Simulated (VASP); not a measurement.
# Li3GeN2 in VASP: further runs

Li3GeN2 is run at these levels: PBE; tasks: single point.

All numbers are computed with VASP 6.6.1; they aren't measurements. Logs are shortened: lines on timing, memory, paths and dates and some standing lists are left out, and cuts for length are marked.

### 1 The cell of the first run

It takes space group Cmmm (No. 65, orthorhombic). The conventional cell has a = 4.590 Å, b = 8.002 Å, c = 3.310 Å, α = 90.00°, β = 90.00°, γ = 90.00°. Li (site symmetry m2m) has 4 N at 2.05 Å and 4 Li at 2.32 to 2.42 Å and 1 Ge at 2.38 Å within 2.7 Å. Li (site symmetry mmm) has 4 N at 2.31 Å and 4 Li at 2.32 Å and 4 Ge at 2.83 Å within 3.0 Å. Within 3.1 Å of Ge (site symmetry mmm) lie 10 Li at 2.38 to 2.83 Å and 8 N at 2.84 Å. N (site symmetry 2/m) has 6 Li at 2.05 to 2.31 Å and 2 N at 2.30 Å within 2.7 Å.

The cell was generated, and may not be a known phase.

### 2 Single point, PBE

Input file INCAR:

```
PREC = Accurate
ENCUT = 750
EDIFF = 1E-6
ISMEAR = 0
SIGMA = 0.2
LREAL = F
LASPH = T
NELM = 120
ALGO = Normal
ISIF = 2
LWAVE = F
LCHARG = T
GGA = PE
LELF = T
LVHAR = T
NBANDS = 26
GGA_COMPAT = F
```

Input file KPOINTS:

```
regular mesh
0
Gamma
  4 4 4
```

Input file POSCAR:

```
Li3GeN2
1.0
    2.2950781746     -4.0008166582      0.0000000000
    2.2950781746      4.0008166582      0.0000000000
    0.0000000000      0.0000000000      3.3102352545
Li Ge N
3 1 2
Direct
    0.2029572239      0.7970427761      0.0000000000
    0.7970427761      0.2029572239      0.0000000000
    0.0000000000      0.0000000000      0.5000000000
    0.5000000000      0.5000000000      0.0000000000
    0.0000000000      0.5000000000      0.5000000000
    0.5000000000      0.0000000000      0.5000000000
```

Potentials or basis: VASP PAW PBE potentials, release 64 (Li_sv, Ge_d, N).

On the command line:

```bash
$ cat potpaw_PBE.64/Li_sv/POTCAR potpaw_PBE.64/Ge_d/POTCAR potpaw_PBE.64/N/POTCAR > POTCAR
$ mpirun -np 1 vasp_std > vasp.out
```

OUTCAR:

```text
PREC = Accurate
   ENCUT = 750
   EDIFF = 1E-6
   ISMEAR = 0
   LREAL = F
   LASPH = T
   NELM = 120
   ISIF = 2
   GGA = PE

 ion  position               nearest neighbor table
   1  0.203  0.797  0.000-   5 2.05   6 2.05   5 2.05   6 2.05   3 2.32   3 2.32   4 2.38   2 2.42
                             2 2.42
   2  0.797  0.203  0.000-   5 2.05   6 2.05   5 2.05   6 2.05   3 2.32   3 2.32   4 2.38   1 2.42
                             1 2.42
   3  0.000  0.000  0.500-   1 2.32   2 2.32   1 2.32   2 2.32
   4  0.500  0.500  0.000-   1 2.38   2 2.38
   5  0.000  0.500  0.500-   1 2.05   2 2.05   1 2.05   2 2.05
   6  0.500  0.000  0.500-   1 2.05   2 2.05   1 2.05   2 2.05

  LATTYP: Found a base centered orthorhombic cell.
 ALAT       =     4.5901563492
 B/A-ratio  =     1.7432158532
 C/A-ratio  =     0.7211595864

  Lattice vectors:

 A1 = (   2.2950781746,  -4.0008166582,   0.0000000000)
 A2 = (   2.2950781746,   4.0008166582,   0.0000000000)
 A3 = (   0.0000000000,   0.0000000000,   3.3102352545)

Analysis of symmetry for initial positions (statically):
=====================================================================
 Subroutine PRICEL returns:
 Original cell was already a primitive cell.

 Routine SETGRP: Setting up the symmetry group for a
 base centered orthorhombic supercell.

 Subroutine GETGRP returns: Found  8 space group operations
 (whereof  8 operations were pure point group operations)
 out of a pool of  8 trial point group operations.

The static configuration has the point symmetry D_2h.

Analysis of symmetry for dynamics (positions and initial velocities):
=====================================================================
 Subroutine PRICEL returns:
 Original cell was already a primitive cell.

 Routine SETGRP: Setting up the symmetry group for a
 base centered orthorhombic supercell.

 Subroutine GETGRP returns: Found  8 space group operations
 (whereof  8 operations were pure point group operations)
 out of a pool of  8 trial point group operations.

The dynamic configuration has the point symmetry D_2h.

 Subroutine INISYM returns: Found  8 space group operations
 (whereof  8 operations are pure point group operations),
 and found     1 'primitive' translations

----------------------------------------------------------------------------------------

                                     Primitive cell

  volume of cell :      60.7904

  direct lattice vectors                    reciprocal lattice vectors
     2.295078175 -4.000816658  0.000000000     0.217857503 -0.124974485  0.000000000
     2.295078175  4.000816658  0.000000000     0.217857503  0.124974485  0.000000000
     0.000000000  0.000000000  3.310235254     0.000000000  0.000000000  0.302093333

  length of vectors
     4.612365744  4.612365744  3.310235254     0.251158343  0.251158343  0.302093333

  position of ions in fractional coordinates (direct lattice)
     0.202957224  0.797042776  0.000000000
     0.797042776  0.202957224  0.000000000
     0.000000000  0.000000000  0.500000000
     0.500000000  0.500000000  0.000000000
     0.000000000  0.500000000  0.500000000
     0.500000000  0.000000000  0.500000000

  ion indices of the primitive-cell ions
   primitive index   ion index
                 1           1
                 2           2
                 3           3
                 4           4
                 5           5
                 6           6

----------------------------------------------------------------------------------------

 KPOINTS: regular mesh

Automatic generation of k-mesh.
 Grid dimensions read from file:
 generate k-points for:    4    4    4

 Generating k-lattice:

  Cartesian coordinates                     Fractional coordinates (reciprocal lattice)
     0.054464376 -0.031243621  0.000000000     0.250000000  0.000000000  0.000000000
     0.054464376  0.031243621  0.000000000     0.000000000  0.250000000  0.000000000
     0.000000000  0.000000000  0.075523333     0.000000000  0.000000000  0.250000000

  Length of vectors
     0.062789586  0.062789586  0.075523333

  Shift w.r.t. Gamma in fractional coordinates (k-lattice)
     0.000000000  0.000000000  0.000000000

 Subroutine IBZKPT returns following result:
 ===========================================

 Found     21 irreducible k-points:

 Following reciprocal coordinates:
            Coordinates               Weight
  0.000000  0.000000  0.000000      1.000000
  0.250000  0.000000  0.000000      4.000000
  0.500000  0.000000  0.000000      2.000000
  0.250000  0.250000  0.000000      2.000000
  0.500000  0.250000  0.000000      4.000000
 -0.250000  0.250000  0.000000      2.000000
[... 13 lines left out ...]
 -0.250000  0.250000  0.500000      2.000000
  0.500000  0.500000  0.500000      1.000000
   k-points           NKPTS =     21   k-points in BZ     NKDIM =     21   number of bands    NBANDS=     26
   number of dos      NEDOS =    301   number of ions     NIONS =      6
   total plane-waves  NPLWV =  52920
   dimension x,y,z NGX =    42 NGY =   42 NGZ =   30
   dimension x,y,z NGXF=    84 NGYF=   84 NGZF=   60
   ions per type =               3   1   2
   NGX,Y,Z   is equivalent  to a cutoff of  15.14, 15.14, 15.07 a.u.
   NGXF,Y,Z  is equivalent  to a cutoff of  30.28, 30.28, 30.13 a.u.
 SYSTEM =  unknown system
   PREC   = accura    normal or accurate (medium, high low for compatibility)
   ISTART =      0    job   : 0-new  1-cont  2-samecut
   ICHARG =      2    charge: 1-file 2-atom 10-const
   ISPIN  =      1    spin polarized calculation?
   LNONCOLLINEAR =      F non collinear calculations
   LSORBIT =      F    spin-orbit coupling
   LASPH  =      T    aspherical Exc in radial PAW
   ENCUT  =  750.0 eV  55.12 Ry    7.42 a.u.  10.30 10.30  7.39*2*pi/ulx,y,z
   NELM   =    120;   NELMIN=  2; NELMDL= -5     # of ELM steps
   EDIFF  = 0.1E-05   stopping-criterion for ELM
   LREAL  =      F    real-space projection
   EDIFFG = 0.1E-04   stopping-criterion for IOM
   NSW    =      0    number of steps for IOM
   IBRION =     -1    ionic relax: 0-MD 1-quasi-New 2-CG
   NFREE  =      0    steps in history (QN), initial steepest desc. (CG)
   ISIF   =      2    stress and relaxation
   ISYM   =      2    0-nonsym 1-usesym 2-fastsym
   POTIM  = 0.5000    time-step for ionic-motion
   TEBEG  =    0.0;   TEEND  =   0.0 temperature during run
   PSTRESS=    0.0 pullay stress
   NELECT =      33.0000    total number of electrons
   NUPDOWN=      -1.0000    fix difference up-down
   EMIN   =  10.00;   EMAX   =-10.00  energy-range for DOS
   EFERMI =   0.00;   METHOD = LEGACY
   ISMEAR =     0;   SIGMA  =   0.20  broadening in eV -4-tet -1-fermi 0-gaus
   EFERMI_NEDOS =   21; number of points for ismear=-14 and -15
   IALGO  =     38    algorithm
   IMIX   =      4    mixing-type and parameters
     AMIX     =   0.40;   BMIX     =  1.00
     AMIX_MAG =   1.60;   BMIX_MAG =  1.00
  volume/ion in A,a.u.               =      10.13        68.37
  Fermi-wavevector in a.u.,A,eV,Ry     =   1.335471  2.523674 24.265759  1.783483
  Thomas-Fermi vector in A             =   2.464173
   LORBIT       =      0    0 simple, 1 ext, 2 COOP (PROOUT), +10 PAW based schemes
   GGA     = PE    functional components
   LHFCALC =     F    Hartree Fock is set to
   AEXX    =    0.0000 exact exchange contribution
   IVDW    =     0    specifies the selected vdW correction
   LEPSILON=     F    determine dielectric tensor
   LRPA    =     F    only Hartree local field effects (RPA)
 non-spin polarized calculation
 Gauss-broadening in eV      SIGMA  =   0.20
  energy-cutoff  :      750.00
  volume of cell :       60.79
 maximum number of plane-waves:      2865
 NGX is ok and might be reduce to    42

 number of electron      32.9999980 magnetization

 Free energy of the ion-electron system (eV)
  ---------------------------------------------------
  ext. energy  EPLUGINS =         0.00000000
  ---------------------------------------------------
  free energy    TOTEN  =       -24.54745806 eV

  energy without entropy =      -24.52603240  energy(sigma->0) =      -24.53674523

 E-fermi :   4.5770     XC(G=0): -10.5864

 val. band max:        4.5682297953   @ k =   0.5000   0.5000   0.0000
 cond. band min:       4.6011375584   @ k =  -0.2500   0.2500   0.0000
 fundamental gap:      0.0329077631
 Fermi energy:         4.5770123587

 k-point     1 :       0.0000    0.0000    0.0000
  band No.  band energies     occupation
      1     -41.2697      2.00000
      2     -40.1275      2.00000
      3     -40.0521      2.00000
      4     -20.4325      2.00000
      5     -20.3902      2.00000
      6     -20.3241      2.00000
[... 18 lines left out ...]
     25      15.5651      0.00000
     26      16.0267      0.00000

 k-point     2 :       0.2500    0.0000    0.0000
  band No.  band energies     occupation
      1     -41.2695      2.00000
      2     -40.1165      2.00000
      3     -40.0632      2.00000
      4     -20.4325      2.00000
      5     -20.3903      2.00000
      6     -20.3236      2.00000
[... 18 lines left out ...]
     25      15.1666      0.00000
     26      16.9593      0.00000

 k-point     3 :       0.5000    0.0000    0.0000
  band No.  band energies     occupation
      1     -41.2693      2.00000
      2     -40.0914      2.00000
      3     -40.0885      2.00000
      4     -20.4325      2.00000
      5     -20.3904      2.00000
      6     -20.3231      2.00000
[... 18 lines left out ...]
     25      14.4088      0.00000
     26      15.4780      0.00000

 k-point     4 :       0.2500    0.2500    0.0000
  band No.  band energies     occupation
      1     -41.2693      2.00000
      2     -40.0913      2.00000
      3     -40.0886      2.00000
      4     -20.4325      2.00000
      5     -20.3904      2.00000
      6     -20.3231      2.00000
[... 18 lines left out ...]
     25      13.9436      0.00000
     26      15.9182      0.00000

 k-point     5 :       0.5000    0.2500    0.0000
  band No.  band energies     occupation
      1     -41.2692      2.00000
      2     -40.1185      2.00000
      3     -40.0614      2.00000
      4     -20.4324      2.00000
      5     -20.3906      2.00000
      6     -20.3226      2.00000
[... 18 lines left out ...]
     25      14.8560      0.00000
     26      16.5445      0.00000

 k-point     6 :      -0.2500    0.2500    0.0000
  band No.  band energies     occupation
      1     -41.2694      2.00000
      2     -40.1289      2.00000
      3     -40.0509      2.00000
      4     -20.4324      2.00000
      5     -20.3905      2.00000
      6     -20.3231      2.00000
[... 340 lines left out ...]
 k-point    18 :       0.2500    0.2500    0.5000
  band No.  band energies     occupation
      1     -41.2621      2.00000
      2     -40.0885      2.00000
      3     -40.0863      2.00000
      4     -20.4095      2.00000
      5     -20.4025      2.00000
      6     -20.3278      2.00000
[... 18 lines left out ...]
     25      15.7365      0.00000
     26      16.5574      0.00000

 k-point    19 :       0.5000    0.2500    0.5000
  band No.  band energies     occupation
      1     -41.2621      2.00000
      2     -40.1137      2.00000
      3     -40.0610      2.00000
      4     -20.4094      2.00000
      5     -20.4030      2.00000
      6     -20.3280      2.00000
[... 18 lines left out ...]
     25      16.3483      0.00000
     26      16.4069      0.00000

 k-point    20 :      -0.2500    0.2500    0.5000
  band No.  band energies     occupation
      1     -41.2622      2.00000
      2     -40.1257      2.00000
      3     -40.0489      2.00000
      4     -20.4095      2.00000
      5     -20.4026      2.00000
      6     -20.3280      2.00000
[... 18 lines left out ...]
     25      15.2676      0.00000
     26      16.6739      0.00000

 k-point    21 :       0.5000    0.5000    0.5000
  band No.  band energies     occupation
      1     -41.2621      2.00000
      2     -40.1246      2.00000
      3     -40.0500      2.00000
      4     -20.4093      2.00000
      5     -20.4035      2.00000
      6     -20.3282      2.00000
[... 18 lines left out ...]
     25      15.6176      0.00000
     26      15.7794      0.00000

------------------------ aborting loop because EDIFF is reached ----------------------------------------

  FORCE on cell =-STRESS in cart. coord.  units (eV):
  Direction    XX          YY          ZZ          XY          YZ          ZX
  --------------------------------------------------------------------------------------
  -------------------------------------------------------------------------------------
  Total       -0.0463933     -0.0696619     -0.1525357      0.0000000      0.0000000      0.0000000
  in kB       -1.2227311     -1.8359925     -4.0201957      0.0000000      0.0000000      0.0000000
  external PRESSURE =      -2.3596398 kB  Pullay stress =       0.0000000 kB

 VOLUME and BASIS-vectors are now :
 -----------------------------------------------------------------------------
  energy-cutoff  :      750.00
  volume of cell :       60.79
      direct lattice vectors                 reciprocal lattice vectors
     2.295078175 -4.000816658  0.000000000     0.217857503 -0.124974485  0.000000000
     2.295078175  4.000816658  0.000000000     0.217857503  0.124974485  0.000000000
     0.000000000  0.000000000  3.310235254     0.000000000  0.000000000  0.302093333

 POSITION                                       TOTAL-FORCE (eV/Angst)
 -----------------------------------------------------------------------------------
      2.29508      2.37683      0.00000        -0.000000      0.005329      0.000000
      2.29508     -2.37683      0.00000        -0.000000     -0.005329      0.000000
      0.00000      0.00000      1.65512        -0.000000     -0.000000      0.000000
      2.29508      0.00000      0.00000         0.000000     -0.000000      0.000000
      1.14754      2.00041      1.65512        -0.000000     -0.000000      0.000000
      1.14754     -2.00041      1.65512        -0.000000     -0.000000      0.000000
 -----------------------------------------------------------------------------------
    total drift:                               -0.000000     -0.000000     -0.000000

  FREE ENERGIE OF THE ION-ELECTRON SYSTEM (eV)
  ---------------------------------------------------
  free  energy   TOTEN  =       -24.5474580556 eV

  energy  without entropy=      -24.5260324026  energy(sigma->0) =      -24.53674523
```

Wall time 45 s (1 thread of Intel Xeon (Emerald Rapids), shared host); peak memory 0.25 GiB.

What came out:

- Free energy: -24.5475 eV
- Pressure: -0.2 GPa
- Largest force: 0.005 eV/Å
- Band gap on the k mesh: zero (an odd number of electrons rules out a gap without spin polarisation)

Forces in eV/Å, atoms in the order of the input:
```
Li   0.000  0.005  0.000
Li   0.000 -0.005  0.000
Li   0.000  0.000  0.000
Ge   0.000  0.000  0.000
N    0.000  0.000  0.000
N    0.000  0.000  0.000
```

Stress tensor (GPa, compression positive):
```
-0.12  0.00  0.00
 0.00 -0.18  0.00
 0.00  0.00 -0.40
```

Levels at points of the mesh, in eV from the Fermi level:
| k point | band 13 | band 14 | band 15 | band 16 | band 17 | band 18 | band 19 | band 20 |
| --- | --- | --- | --- | --- | --- | --- | --- | --- |
| (0.00, 0.00, 0.00) | -3.79 | -3.17 | -2.65 | 0.06 | 2.37 | 2.85 | 3.24 | 3.80 |
| (0.50, 0.00, 0.00) | -1.46 | -1.35 | -1.32 | -0.93 | -0.29 | -0.16 | 3.05 | 4.58 |
| (0.50, 0.50, 0.00) | -2.24 | -0.60 | -0.35 | -0.30 | -0.01 | 0.86 | 3.04 | 3.41 |
| (0.00, 0.00, 0.50) | -2.55 | -2.43 | -1.34 | -1.20 | -1.01 | 0.08 | 0.56 | 2.52 |
| (0.50, 0.00, 0.50) | -3.57 | -1.89 | -1.81 | -1.64 | -0.94 | -0.65 | 1.82 | 3.28 |
| (0.50, 0.50, 0.50) | -4.43 | -4.25 | -3.33 | -0.17 | 2.74 | 2.77 | 2.90 | 3.18 |

Caveat: the k points lie up to 0.47 Å⁻¹ apart, too coarse for converged energies and pressures of a metal; an odd number of electrons without spin polarisation forces a metal; a magnetic or distorted state may lie lower.

### 3 Single point, PBE

This run uses another cell than the first one, of 10.32 Å³/atom.

INCAR, as its differences from that of step 2:

```diff
@@ -11,6 +11,4 @@
 LWAVE = F
-LCHARG = T
+LCHARG = F
 GGA = PE
-LELF = T
-LVHAR = T
 NBANDS = 26
```

KPOINTS is that of step 2.

Input file POSCAR:

```
Li3GeN2
1.0
    2.2734046320     -3.9317035671      0.5301716950
    2.2734046320      3.9317035671      0.5301716950
   -0.7797035374      0.0000000000      3.2808294944
Li Ge N
3 1 2
Direct
    0.7198156707      0.2801843293      0.5000000000
    0.2801843293      0.7198156707      0.5000000000
    0.0000000000      0.0000000000      0.5000000000
    0.5000000000      0.5000000000      0.0000000000
    0.0000000000      0.5000000000      0.0000000000
    0.5000000000      0.0000000000      0.0000000000
```

Potentials or basis: VASP PAW PBE potentials, release 64 (Li_sv, Ge_d, N).

On the command line:

```bash
$ cat potpaw_PBE.64/Li_sv/POTCAR potpaw_PBE.64/Ge_d/POTCAR potpaw_PBE.64/N/POTCAR > POTCAR
$ mpirun -np 1 vasp_std > vasp.out
```

Wall time 68 s (1 thread of Intel Xeon 8481C, shared host); peak memory 0.25 GiB.

It converged, with:

- Free energy: -25.2812 eV
- Pressure: -0.1 GPa
- Largest force: 0.015 eV/Å
- Band gap on the k mesh: zero (an odd number of electrons rules out a gap without spin polarisation)

Forces on the atoms (eV/Å):
```
Li   0.000  0.015  0.000
Li   0.000 -0.015  0.000
Li   0.000  0.000  0.000
Ge   0.000  0.000  0.000
N    0.000  0.000  0.000
N    0.000  0.000  0.000
```

Stress tensor (GPa, compression positive):
```
-0.19  0.00  0.19
 0.00 -0.01  0.00
 0.19  0.00 -0.22
```

Levels at points of the mesh, in eV from the Fermi level:
```
           k point  band 12  band 13  band 14  band 15  band 16  band 17  band 18  band 19  band 20  band 21
(0.00, 0.00, 0.00)    -6.33    -4.42    -4.31    -3.54    -0.76     1.83     2.33     3.87     4.06     5.85
(0.50, 0.00, 0.00)    -5.40    -2.39    -2.14    -1.96    -1.77    -0.86     0.98     3.48     4.77     5.28
(0.50, 0.50, 0.00)    -5.06    -3.02    -1.75    -0.84     0.05     0.20     1.90     2.15     2.68     4.16
(0.00, 0.00, 0.50)    -5.53    -5.52    -3.61    -3.55    -3.02    -0.88     1.98     2.95     3.32     3.41
(0.50, 0.00, 0.50)    -4.85    -4.81    -3.81    -2.08    -1.89    -1.59     0.16     2.08     3.08     5.93
(0.50, 0.50, 0.50)    -4.99    -4.16    -3.79    -3.43    -1.45     1.43     2.03     2.26     4.04     5.12
```

Caveat: the k points lie up to 0.47 Å⁻¹ apart, too coarse for converged energies and pressures of a metal; an odd number of electrons without spin polarisation forces a metal; a magnetic or distorted state may lie lower.

The gap in the log of VASP goes by the Fermi energy; the results here count the filled bands.